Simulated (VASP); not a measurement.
Input of a VASP 6.6.1 run:

The input INCAR:

```
ALGO = Normal
EDIFF = 1E-6
ENCUT = 500
GGA = PE
GGA_COMPAT = False
ISIF = 2
ISMEAR = 0
LASPH = True
LCHARG = False
LREAL = False
LWAVE = False
NBANDS = 24
NELM = 120
PREC = Accurate
SIGMA = 0.1
```

Contents of KPOINTS:

```
k-points
0
Gamma
  12 12 12
```

File POSCAR:

```
Sn2As
1.0
    0.0000000000      3.5159057276      3.5159057276
    3.5159057276      0.0000000000      3.5159057276
    3.5159057276      3.5159057276      0.0000000000
Sn As
2 1
Direct
    0.2500000000      0.2500000000      0.2500000000
    0.7500000000      0.7500000000      0.7500000000
    0.0000000000      0.0000000000      0.0000000000
```

Potentials or basis: VASP PAW PBE potentials, release 64 (Sn_d, As).

Command:

```bash
$ cat potpaw_PBE.64/Sn_d/POTCAR potpaw_PBE.64/As/POTCAR > POTCAR
$ mpirun -np 1 vasp_std > vasp.out
```

Question: What does it give for the band gap on the k mesh?

Answer: Zero (an odd number of electrons rules out a gap without spin polarisation).

Question: Predict the pressure.

Answer: 0.0 GPa.

Caveat: spin-orbit coupling is left out, which moves the levels of the heavy elements.

Time and hardware: the PBE single point behind this (3 atoms in its input) took 2 min of wall time on one MPI rank of Intel Xeon 8481C. The host was shared with other jobs, which can slow a run.
